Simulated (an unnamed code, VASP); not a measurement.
# One calculation of SiHC, two programs

```
CELL_PARAMETERS angstrom
3.12869 0.00000 0.00000
-1.56434 2.70952 0.00000
0.00000 0.00000 7.34995
ATOMIC_POSITIONS crystal
Si 0.00000 0.00000 0.04733
Si 0.00000 0.00000 0.54733
H 0.66667 0.33333 0.82046
H 0.33333 0.66667 0.32046
C 0.66667 0.33333 0.97685
C 0.33333 0.66667 0.47685
```

Change from the starting cell: species swapped into the NaSnN type (P6_3mc, No. 186).

Alike in both runs: task single point; functional PBE; k mesh 6 × 6 × 4; occupations gaussian, width 0.1 eV; collinear spin.

|  | VASP | unnamed code |
| --- | --- | --- |
| version | VASP 6.6.1 | unnamed code |
| potentials or method | VASP PAW PBE potentials, release 64 (Si, H, C), cutoff 600 eV | scalar-relativistic, plane waves, PAW |
| valence electrons in the cell | 18 | 18 |

```tsv
	VASP	unnamed code	unnamed code less VASP
gap on the k mesh at the Fermi level (eV)	none	none	-
pressure (GPa)	0.1	0.2	+0.09
traceless stress, the component that is largest in VASP (GPa)	-0.04	-0.07	-0.036
rms of the force components (eV/Å)	0.007	0.008	+0.0012
net moment per atom (μB)	0.00	0.00	0.000
```

Atom by atom the forces differ by 0.010 eV/Å (rms over components). A gap of «none» marks a metal or a gap that the smearing closes. The functional is the same, so the differences come from potentials, cutoffs and numerics. The unnamed code's warnings: seeded moment not kept.

The k mesh is coarse, so the values compare programs but aren't converged.

Time and hardware:

|  | VASP | unnamed code |
| --- | --- | --- |
| wall time | not given | 11 s |
| run on | 1 core | 1 thread |
| processor | AMD EPYC 7R13 | Intel Xeon at 2.7 GHz |
| launch command | `mpirun -np 1 vasp_std > vasp.out` | `dft run input.yaml --threads 1 --pin off --max-ram 2560MiB --backend cpu --events-out ev --progress --plain --runs-dir out` |

Each time is that of a single run on a shared host, so it is rough. A run may also have computed things that aren't shown. The unnamed code was a development build.
